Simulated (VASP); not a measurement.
Runs of VASP 6.6.1 on Ga2AsP. Symmetry: P-4m2, No. 115, tetragonal system. Conventional cell: a = 3.931 Å, b = 3.931 Å, c = 5.553 Å, α = 90.00°, β = 90.00°, γ = 90.00°. Within 3.1 Å of P (site symmetry -4m2) lie 4 Ga at 2.38 Å. Within 3.1 Å of Ga (site symmetry 2mm) lie 2 P at 2.38 Å and 2 As at 2.43 Å. As (site symmetry -4m2) has 4 Ga at 2.43 Å within 3.2 Å. 

```csv
k mesh,smearing,gap on the mesh (eV),pressure (GPa),largest force (eV/Å)
4 × 4 × 4,methfessel-paxton 0.05 eV,1.08,2.8,0.07
2 × 2 × 2,gaussian 0.01 eV,1.04,5.0,0.05
"4 × 4 × 4, shifted",gaussian 0.01 eV,2.25,(a),0.08
4 × 4 × 4,fermi-dirac 0.001 eV,1.08,2.8,0.07
4 × 4 × 4,gaussian 0.01 eV,1.08,2.8,0.07
```

Alike in all rows: task single point; level PBE; potentials or basis VASP PAW PBE potentials, release 64 (P, Ga_d, As); no spin polarisation; cell as given; cutoff (eV) 500.

Estimate the missing entries.

(a) 2.6.

Caveats: some runs use coarse meshes; a shifted mesh leaves out Γ, where band edges can lie (at least some runs).

A k mesh can miss the band edges, and the runs leave out spin-orbit coupling on As, Ga.

Run times: 5 timed runs behind this (PBE single point; inputs of 4 atoms) took 15 to 34 s of wall time each (median 32 s), on one MPI rank of Intel Xeon Platinum 8259CL (Skylake/Cascade Lake). Launch command: `mpirun -np 1 vasp_std > vasp.out`. The hosts were shared with other jobs.
